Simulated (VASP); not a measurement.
# Be4ZnTe (F-43m) in VASP: a series of runs

Be4ZnTe is run at these levels: PBE; tasks: single point, relaxation of cell and atoms.

Program: VASP 6.6.1. These are calculated values, not measurements. Logs are shortened: lines on timing, memory, paths and dates and some standing lists are left out, and cuts for length are marked.

### 1 The cell of the first run

It takes space group F-43m (No. 216, cubic). The conventional cell has a = 6.750 Å, b = 6.750 Å, c = 6.750 Å, α = 90.00°, β = 90.00°, γ = 90.00°. Be (site symmetry 3m) has 6 Be at 2.35 to 2.42 Å and 3 Zn at 2.80 Å and 3 Te at 2.80 Å within 3.1 Å. Zn (site symmetry -43m) has 12 Be at 2.80 Å and 4 Te at 2.92 Å within 3.7 Å. Within 3.7 Å of Te (site symmetry -43m) lie 12 Be at 2.80 Å and 4 Zn at 2.92 Å.

The cell was built from a structure type or drawn by symmetry, and may not be a known phase.

### 2 Single point, PBE

INCAR reads:

```
SYSTEM = Be4ZnTe
  PREC = Accurate
  ENCUT = 600
  EDIFF = 1E-6
  ISMEAR = 0
  SIGMA = 0.2
  LREAL = .FALSE.
  LASPH = .TRUE.
  NELM = 120
  ALGO = Normal
  ISIF = 2
  LWAVE = .FALSE.
  LCHARG = .TRUE.
  GGA = PE
  LELF = .TRUE.
  LVHAR = .TRUE.
  NBANDS = 22
  GGA_COMPAT = .FALSE.
```

KPOINTS reads:

```
Automatic mesh
0
G
  4 4 4
  0 0 0
```

POSCAR reads:

```
Be4ZnTe
1.0
    0.0000000000      3.3750270355      3.3750270355
    3.3750270355      0.0000000000      3.3750270355
    3.3750270355      3.3750270355      0.0000000000
Be Zn Te
4 1 1
Direct
    0.6299973638      0.1233342121      0.1233342121
    0.1233342121      0.6299973638      0.1233342121
    0.1233342121      0.1233342121      0.6299973638
    0.1233342121      0.1233342121      0.1233342121
    0.7500000000      0.7500000000      0.7500000000
    0.5000000000      0.5000000000      0.5000000000
```

Potentials or basis: VASP PAW PBE potentials, release 64 (Be, Zn, Te).

Started as:

```
$ cat potpaw_PBE.64/Be/POTCAR potpaw_PBE.64/Zn/POTCAR potpaw_PBE.64/Te/POTCAR > POTCAR
$ mpirun -np 1 vasp_std > vasp.out
```

OUTCAR:

```text
SYSTEM = Be4ZnTe
   PREC = Accurate
   ENCUT = 600
   EDIFF = 1E-6
   ISMEAR = 0
   LREAL = .FALSE.
   LASPH = .TRUE.
   NELM = 120
   ISIF = 2
   GGA = PE

 ion  position               nearest neighbor table
   1  0.630  0.123  0.123-   2 2.35   3 2.35   4 2.35   6 2.80   6 2.80   6 2.80
   2  0.123  0.630  0.123-   1 2.35   3 2.35   4 2.35   6 2.80   6 2.80   6 2.80
   3  0.123  0.123  0.630-   1 2.35   2 2.35   4 2.35   6 2.80   6 2.80   6 2.80
   4  0.123  0.123  0.123-   1 2.35   2 2.35   3 2.35   6 2.80   6 2.80   6 2.80
   5  0.750  0.750  0.750-   6 2.92   6 2.92   6 2.92   6 2.92
   6  0.500  0.500  0.500-   1 2.80   2 2.80   3 2.80   4 2.80   4 2.80   4 2.80   1 2.80   2 2.80
                             2 2.80   1 2.80   3 2.80   3 2.80   5 2.92   5 2.92   5 2.92   5 2.92

  LATTYP: Found a face centered cubic cell.
 ALAT       =     6.7500540710

  Lattice vectors:

 A1 = (   0.0000000000,   3.3750270355,   3.3750270355)
 A2 = (   3.3750270355,   0.0000000000,   3.3750270355)
 A3 = (   3.3750270355,   3.3750270355,   0.0000000000)

Analysis of symmetry for initial positions (statically):
=====================================================================
 Subroutine PRICEL returns:
 Original cell was already a primitive cell.

 Routine SETGRP: Setting up the symmetry group for a
 face centered cubic supercell.

 Subroutine GETGRP returns: Found 24 space group operations
 (whereof 24 operations were pure point group operations)
 out of a pool of 48 trial point group operations.

The static configuration has the point symmetry T_d .

Analysis of symmetry for dynamics (positions and initial velocities):
=====================================================================
 Subroutine PRICEL returns:
 Original cell was already a primitive cell.

 Routine SETGRP: Setting up the symmetry group for a
 face centered cubic supercell.

 Subroutine GETGRP returns: Found 24 space group operations
 (whereof 24 operations were pure point group operations)
 out of a pool of 48 trial point group operations.

The dynamic configuration has the point symmetry T_d .

 Subroutine INISYM returns: Found 24 space group operations
 (whereof 24 operations are pure point group operations),
 and found     1 'primitive' translations

----------------------------------------------------------------------------------------

                                     Primitive cell
[... 84 lines left out ...]
   EDIFFG = 0.1E-04   stopping-criterion for IOM
   NSW    =      0    number of steps for IOM
   IBRION =     -1    ionic relax: 0-MD 1-quasi-New 2-CG
   NFREE  =      0    steps in history (QN), initial steepest desc. (CG)
   ISIF   =      2    stress and relaxation
   ISYM   =      2    0-nonsym 1-usesym 2-fastsym
   POTIM  = 0.5000    time-step for ionic-motion
   TEBEG  =    0.0;   TEEND  =   0.0 temperature during run
   PSTRESS=    0.0 pullay stress
   NELECT =      26.0000    total number of electrons
   NUPDOWN=      -1.0000    fix difference up-down
   EMIN   =  10.00;   EMAX   =-10.00  energy-range for DOS
   EFERMI =   0.00;   METHOD = LEGACY
   ISMEAR =     0;   SIGMA  =   0.20  broadening in eV -4-tet -1-fermi 0-gaus
   EFERMI_NEDOS =   21; number of points for ismear=-14 and -15
   IALGO  =     38    algorithm
   IMIX   =      4    mixing-type and parameters
     AMIX     =   0.40;   BMIX     =  1.00
     AMIX_MAG =   1.60;   BMIX_MAG =  1.00
  volume/ion in A,a.u.               =      12.81        86.48
  Fermi-wavevector in a.u.,A,eV,Ry     =   1.140544  2.155316 17.699010  1.300841
  Thomas-Fermi vector in A             =   2.277246
   LORBIT       =      0    0 simple, 1 ext, 2 COOP (PROOUT), +10 PAW based schemes
   GGA     = PE    functional components
   LHFCALC =     F    Hartree Fock is set to
   AEXX    =    0.0000 exact exchange contribution
   IVDW    =     0    specifies the selected vdW correction
   LEPSILON=     F    determine dielectric tensor
   LRPA    =     F    only Hartree local field effects (RPA)
 non-spin polarized calculation
 Gauss-broadening in eV      SIGMA  =   0.20
  energy-cutoff  :      600.00
  volume of cell :       76.89
 maximum number of plane-waves:      2637
 NGX is ok and might be reduce to    40
   NGX = 19   NGY = 19   NGZ = 19

 number of electron      25.9999996 magnetization

 Free energy of the ion-electron system (eV)
  ---------------------------------------------------
  ext. energy  EPLUGINS =         0.00000000
  ---------------------------------------------------
  free energy    TOTEN  =       -16.33962235 eV

  energy without entropy =      -16.31879835  energy(sigma->0) =      -16.32921035

 E-fermi :   7.4349     XC(G=0): -10.6297

 val. band max:        6.7836557964   @ k =   0.5000   0.2500   0.0000
 cond. band min:       7.4512244305   @ k =   0.0000   0.0000   0.0000
 fundamental gap:      0.6675686342
 Fermi energy:         7.4349115939

 k-point     1 :       0.0000    0.0000    0.0000
  band No.  band energies     occupation
      1      -6.8737      2.00000
      2      -0.6345      2.00000
      3      -0.6345      2.00000
      4      -0.6345      2.00000
      5      -0.4344      2.00000
      6      -0.4344      2.00000
[... 189 lines left out ...]
     21      13.6061      0.00000
     22      13.9660      0.00000

------------------------ aborting loop because EDIFF is reached ----------------------------------------

  FORCE on cell =-STRESS in cart. coord.  units (eV):
  Direction    XX          YY          ZZ          XY          YZ          ZX
  --------------------------------------------------------------------------------------
  -------------------------------------------------------------------------------------
  Total        0.1105540      0.1105540      0.1105540      0.0000000      0.0000000      0.0000000
  in kB        2.3036866      2.3036866      2.3036866      0.0000000      0.0000000      0.0000000
  external PRESSURE =       2.3036866 kB  Pullay stress =       0.0000000 kB

 VOLUME and BASIS-vectors are now :
 -----------------------------------------------------------------------------
  energy-cutoff  :      600.00
  volume of cell :       76.89
      direct lattice vectors                 reciprocal lattice vectors
     0.000000000  3.375027036  3.375027036    -0.148146961  0.148146961  0.148146961
     3.375027036  0.000000000  3.375027036     0.148146961 -0.148146961  0.148146961
     3.375027036  3.375027036  0.000000000     0.148146961  0.148146961 -0.148146961

 POSITION                                       TOTAL-FORCE (eV/Angst)
 -----------------------------------------------------------------------------------
      0.83251      2.54251      2.54251        -0.063320      0.063320      0.063320
      2.54251      0.83251      2.54251         0.063320     -0.063320      0.063320
      2.54251      2.54251      0.83251         0.063320      0.063320     -0.063320
      0.83251      0.83251      0.83251        -0.063320     -0.063320     -0.063320
      5.06254      5.06254      5.06254        -0.000000     -0.000000     -0.000000
      3.37503      3.37503      3.37503        -0.000000     -0.000000     -0.000000
 -----------------------------------------------------------------------------------
    total drift:                                0.000000      0.000000     -0.000000

  FREE ENERGIE OF THE ION-ELECTRON SYSTEM (eV)
  ---------------------------------------------------
  free  energy   TOTEN  =       -16.3396223456 eV

  energy  without entropy=      -16.3187983473  energy(sigma->0) =      -16.32921035
```

stdout:

```text
POSCAR found type information on POSCAR BeZnTe
 POSCAR found :  3 types and       6 ions
 scaLAPACK will be used
 LDA part: xc-table for (Slater+PW92), standard interpolation
 POSCAR, INCAR and KPOINTS ok, starting setup
 FFT: planning ... GRIDC
 FFT: planning ... GRID_SOFT
 FFT: planning ... GRID
 WAVECAR not read
 entering main loop
```

Wall time 15 s (1 thread of AMD EPYC 9R45 (Zen 5), shared host); peak memory 0.21 GiB.

What came out:

| Item | Value |
| --- | --- |
| Free energy | -16.3396 eV |
| Pressure | 0.2 GPa |
| Largest force | 0.110 eV/Å |
| Band gap on the k mesh | zero (bands 13 and 14 overlap by 3.79 eV) |

Forces in eV/Å, atoms in the order of the input:
```
Be  -0.063  0.063  0.063
Be   0.063 -0.063  0.063
Be   0.063  0.063 -0.063
Be  -0.063 -0.063 -0.063
Zn   0.000  0.000  0.000
Te   0.000  0.000  0.000
```

Caveat: the k points lie up to 0.40 Å⁻¹ apart, too coarse for converged energies and pressures of a metal; spin-orbit coupling is left out, which moves the levels of the heavy elements.

### 3 Single point, PBE

This run uses another cell than the first one, of 12.85 Å³/atom.

INCAR reads:

```
ALGO = Normal
EDIFF = 1E-6
ENCUT = 600
GGA = PE
GGA_COMPAT = False
ISIF = 2
ISMEAR = 0
LASPH = True
LCHARG = False
LREAL = False
LWAVE = False
NBANDS = 22
NELM = 120
PREC = Accurate
SIGMA = 0.2
```

KPOINTS reads:

```
k-points
0
Gamma
  4 4 4
```

POSCAR reads:

```
Be4ZnTe
1.0
    0.0000000000      3.3785506438      3.3785506438
    3.3785506438      0.0000000000      3.3785506438
    3.3785506438      3.3785506438      0.0000000000
Be Zn Te
4 1 1
Direct
    0.8818164469      0.3727278510      0.3727278510
    0.3727278510      0.3727278510      0.3727278510
    0.3727278510      0.8818164469      0.3727278510
    0.3727278510      0.3727278510      0.8818164469
    0.0000000000      0.0000000000      0.0000000000
    0.7500000000      0.7500000000      0.7500000000
```

Potentials or basis: VASP PAW PBE potentials, release 64 (Be, Zn, Te).

Started as:

```
$ cat potpaw_PBE.64/Be/POTCAR potpaw_PBE.64/Zn/POTCAR potpaw_PBE.64/Te/POTCAR > POTCAR
$ mpirun -np 1 vasp_std > vasp.out
```

Run time: 14 s. Hardware: 1 thread of AMD EPYC 9R45 (Zen 5), shared host; peak memory 0.21 GiB.

Results (log left out):

```yaml
Free_energy: -16.3421 eV
Pressure: 0.0 GPa
Largest_force: 0.056 eV/Å
Band_gap_on_the_k_mesh: zero (bands 13 and 14 overlap by 3.78 eV)
```

Forces in eV/Å, atoms in the order of the input:
```
Be  -0.033  0.033  0.033
Be  -0.033 -0.033 -0.033
Be   0.033 -0.033  0.033
Be   0.033  0.033 -0.033
Zn   0.000  0.000  0.000
Te   0.000  0.000  0.000
```

Levels at points of the mesh, in eV from the Fermi level:
```csv
k point,band 9,band 10,band 11,band 12,band 13,band 14,band 15,band 16,band 17,band 18
"(0.00, 0.00, 0.00)",-4.52,-4.52,-3.42,-1.98,-1.98,-1.98,0.02,0.02,0.37,1.66
"(0.50, 0.00, 0.00)",-5.26,-4.97,-3.66,-2.37,-2.37,0.72,1.95,1.95,2.60,3.58
"(0.50, 0.50, 0.00)",-6.59,-5.90,-4.93,1.00,1.81,2.30,2.30,2.36,3.36,3.74
```

Caveat: the k points lie up to 0.40 Å⁻¹ apart, too coarse for converged energies and pressures of a metal; spin-orbit coupling is left out, which moves the levels of the heavy elements.

### 4 Single point, PBE

This run uses another cell than the first one, of 12.87 Å³/atom.

INCAR reads:

```
SYSTEM = Be4ZnTe
ALGO = Normal
EDIFF = 1E-6
ENCUT = 600
GGA = PE
GGA_COMPAT = .False.
ISIF = 2
ISMEAR = 0
LASPH = .True.
LCHARG = .False.
LREAL = .False.
LWAVE = .False.
NBANDS = 22
NELM = 120
PREC = Accurate
SIGMA = 0.2
```

KPOINTS reads:

```
k-points
0
Gamma
  4 4 4
  0 0 0
```

POSCAR reads:

```
Be4ZnTe
1.0
    0.0000000000      3.3798932705      3.3798932705
    3.3798932705      0.0000000000      3.3798932705
    3.3798932705      3.3798932705      0.0000000000
Be Zn Te
4 1 1
Direct
    0.6271941026      0.1184176921      0.6271941026
    0.6271941026      0.6271941026      0.6271941026
    0.1184176921      0.6271941026      0.6271941026
    0.6271941026      0.6271941026      0.1184176921
    0.0000000000      0.0000000000      0.0000000000
    0.2500000000      0.2500000000      0.2500000000
```

Potentials or basis: VASP PAW PBE potentials, release 64 (Be, Zn, Te).

Started as:

```
$ cat potpaw_PBE.64/Be/POTCAR potpaw_PBE.64/Zn/POTCAR potpaw_PBE.64/Te/POTCAR > POTCAR
$ mpirun -np 1 vasp_std > vasp.out
```

OUTCAR:

```text
SYSTEM = Be4ZnTe
   EDIFF = 1E-6
   ENCUT = 600
   GGA = PE
   ISIF = 2
   ISMEAR = 0
   LASPH = .True.
   LREAL = .False.
   NELM = 120
   PREC = Accurate

 ion  position               nearest neighbor table
   1  0.627  0.118  0.627-   2 2.35   3 2.35   4 2.35   6 2.81   6 2.81   6 2.81
   2  0.627  0.627  0.627-   1 2.35   3 2.35   4 2.35   6 2.81   6 2.81   6 2.81
   3  0.118  0.627  0.627-   1 2.35   2 2.35   4 2.35   6 2.81   6 2.81   6 2.81
   4  0.627  0.627  0.118-   1 2.35   2 2.35   3 2.35   6 2.81   6 2.81   6 2.81
   5  0.000  0.000  0.000-   6 2.93   6 2.93   6 2.93   6 2.93
   6  0.250  0.250  0.250-   1 2.81   3 2.81   4 2.81   2 2.81   2 2.81   2 2.81   1 2.81   3 2.81
                             4 2.81   1 2.81   3 2.81   4 2.81   5 2.93   5 2.93   5 2.93   5 2.93

  LATTYP: Found a face centered cubic cell.
 ALAT       =     6.7597865410

  Lattice vectors:

 A1 = (   0.0000000000,   3.3798932705,   3.3798932705)
 A2 = (   3.3798932705,   0.0000000000,   3.3798932705)
 A3 = (   3.3798932705,   3.3798932705,   0.0000000000)

Analysis of symmetry for initial positions (statically):
=====================================================================
 Subroutine PRICEL returns:
 Original cell was already a primitive cell.

 Routine SETGRP: Setting up the symmetry group for a
 face centered cubic supercell.

 Subroutine GETGRP returns: Found 24 space group operations
 (whereof 24 operations were pure point group operations)
 out of a pool of 48 trial point group operations.

The static configuration has the point symmetry T_d .

Analysis of symmetry for dynamics (positions and initial velocities):
=====================================================================
 Subroutine PRICEL returns:
 Original cell was already a primitive cell.

 Routine SETGRP: Setting up the symmetry group for a
 face centered cubic supercell.

 Subroutine GETGRP returns: Found 24 space group operations
[... 115 lines left out ...]
  volume/ion in A,a.u.               =      12.87        86.85
  Fermi-wavevector in a.u.,A,eV,Ry     =   1.138902  2.152212 17.648082  1.297097
  Thomas-Fermi vector in A             =   2.275606
   LORBIT       =      0    0 simple, 1 ext, 2 COOP (PROOUT), +10 PAW based schemes
   GGA     = PE    functional components
   LHFCALC =     F    Hartree Fock is set to
   AEXX    =    0.0000 exact exchange contribution
   IVDW    =     0    specifies the selected vdW correction
   LEPSILON=     F    determine dielectric tensor
   LRPA    =     F    only Hartree local field effects (RPA)
 non-spin polarized calculation
 Gauss-broadening in eV      SIGMA  =   0.20
  energy-cutoff  :      600.00
  volume of cell :       77.22
 maximum number of plane-waves:      2637
 NGX is ok and might be reduce to    40
   NGX = 19   NGY = 19   NGZ = 19

 number of electron      25.9999999 magnetization

 Free energy of the ion-electron system (eV)
  ---------------------------------------------------
  ext. energy  EPLUGINS =         0.00000000
  ---------------------------------------------------
  free energy    TOTEN  =       -16.34189478 eV

  energy without entropy =      -16.32095955  energy(sigma->0) =      -16.33142716

 E-fermi :   7.3946     XC(G=0): -10.6125

 val. band max:        6.7360121936   @ k =   0.5000   0.2500   0.0000
 cond. band min:       7.4124503201   @ k =   0.0000   0.0000   0.0000
 fundamental gap:      0.6764381265
 Fermi energy:         7.3946400285

 k-point     1 :       0.0000    0.0000    0.0000
  band No.  band energies     occupation
      1      -6.8860      2.00000
      2      -0.6659      2.00000
      3      -0.6659      2.00000
      4      -0.6659      2.00000
      5      -0.4680      2.00000
      6      -0.4680      2.00000
[... 189 lines left out ...]
     21      13.5190      0.00000
     22      13.8807      0.00000

------------------------ aborting loop because EDIFF is reached ----------------------------------------

  FORCE on cell =-STRESS in cart. coord.  units (eV):
  Direction    XX          YY          ZZ          XY          YZ          ZX
  --------------------------------------------------------------------------------------
  -------------------------------------------------------------------------------------
  Total       -0.0670889     -0.0670889     -0.0670889      0.0000000     -0.0000000      0.0000000
  in kB       -1.3919462     -1.3919462     -1.3919462      0.0000000     -0.0000000      0.0000000
  external PRESSURE =      -1.3919462 kB  Pullay stress =       0.0000000 kB

 VOLUME and BASIS-vectors are now :
 -----------------------------------------------------------------------------
  energy-cutoff  :      600.00
  volume of cell :       77.22
      direct lattice vectors                 reciprocal lattice vectors
     0.000000000  3.379893271  3.379893271    -0.147933665  0.147933665  0.147933665
     3.379893271  0.000000000  3.379893271     0.147933665 -0.147933665  0.147933665
     3.379893271  3.379893271  0.000000000     0.147933665  0.147933665 -0.147933665

 POSITION                                       TOTAL-FORCE (eV/Angst)
 -----------------------------------------------------------------------------------
      2.52009      4.23970      2.52009        -0.037002      0.037002     -0.037002
      4.23970      4.23970      4.23970         0.037002      0.037002      0.037002
      4.23970      2.52009      2.52009         0.037002     -0.037002     -0.037002
      2.52009      2.52009      4.23970        -0.037002     -0.037002      0.037002
      0.00000      0.00000      0.00000        -0.000000     -0.000000     -0.000000
      1.68995      1.68995      1.68995        -0.000000     -0.000000     -0.000000
 -----------------------------------------------------------------------------------
    total drift:                                0.000000      0.000000      0.000000

  FREE ENERGIE OF THE ION-ELECTRON SYSTEM (eV)
  ---------------------------------------------------
  free  energy   TOTEN  =       -16.3418947757 eV

  energy  without entropy=      -16.3209595527  energy(sigma->0) =      -16.33142716
```

OSZICAR:

```text
N       E                     dE             d eps       ncg     rms          rms(c)
DAV:   1     0.114997774088E+03    0.11500E+03   -0.12479E+04   352   0.135E+03
DAV:   2    -0.808142456552E+01   -0.12308E+03   -0.11609E+03   352   0.268E+02
DAV:   3    -0.173638880282E+02   -0.92825E+01   -0.90865E+01   448   0.734E+01
DAV:   4    -0.175623088160E+02   -0.19842E+00   -0.19790E+00   418   0.938E+00
DAV:   5    -0.175654506259E+02   -0.31418E-02   -0.31416E-02   418   0.136E+00    0.154E+01
DAV:   6    -0.164269381701E+02    0.11385E+01   -0.32447E+00   488   0.421E+01    0.918E+00
DAV:   7    -0.163500456966E+02    0.76892E-01   -0.94316E-01   478   0.140E+01    0.659E+00
DAV:   8    -0.163463950169E+02    0.36507E-02   -0.86329E-02   500   0.419E+00    0.359E+00
DAV:   9    -0.163422500969E+02    0.41449E-02   -0.22752E-02   506   0.162E+00    0.558E-01
DAV:  10    -0.163419336370E+02    0.31646E-03   -0.43853E-03   434   0.661E-01    0.181E-01
DAV:  11    -0.163418969193E+02    0.36718E-04   -0.46061E-04   418   0.170E-01    0.118E-01
DAV:  12    -0.163418963615E+02    0.55778E-06   -0.20520E-05   444   0.478E-02    0.421E-02
DAV:  13    -0.163418948778E+02    0.14838E-05   -0.12684E-06   260   0.872E-03    0.237E-03
DAV:  14    -0.163418947757E+02    0.10204E-06   -0.65511E-07   248   0.573E-03
   1 F= -.16341895E+02 E0= -.16331427E+02  d E =-.209352E-01
```

It took 14 s on 1 thread of AMD EPYC 9R45 (Zen 5), shared host; peak memory 0.21 GiB.

What came out:

```yaml
Free_energy: -16.3419 eV
Pressure: -0.1 GPa
Largest_force: 0.064 eV/Å
Band_gap_on_the_k_mesh: zero (bands 13 and 14 overlap by 3.77 eV)
```

Forces in eV/Å, atoms in the order of the input:
```
Be  -0.037  0.037 -0.037
Be   0.037  0.037  0.037
Be   0.037 -0.037 -0.037
Be  -0.037 -0.037  0.037
Zn   0.000  0.000  0.000
Te   0.000  0.000  0.000
```

Caveat: the k points lie up to 0.40 Å⁻¹ apart, too coarse for converged energies and pressures of a metal; spin-orbit coupling is left out, which moves the levels of the heavy elements.

(Part 1 of 2 ends here.)
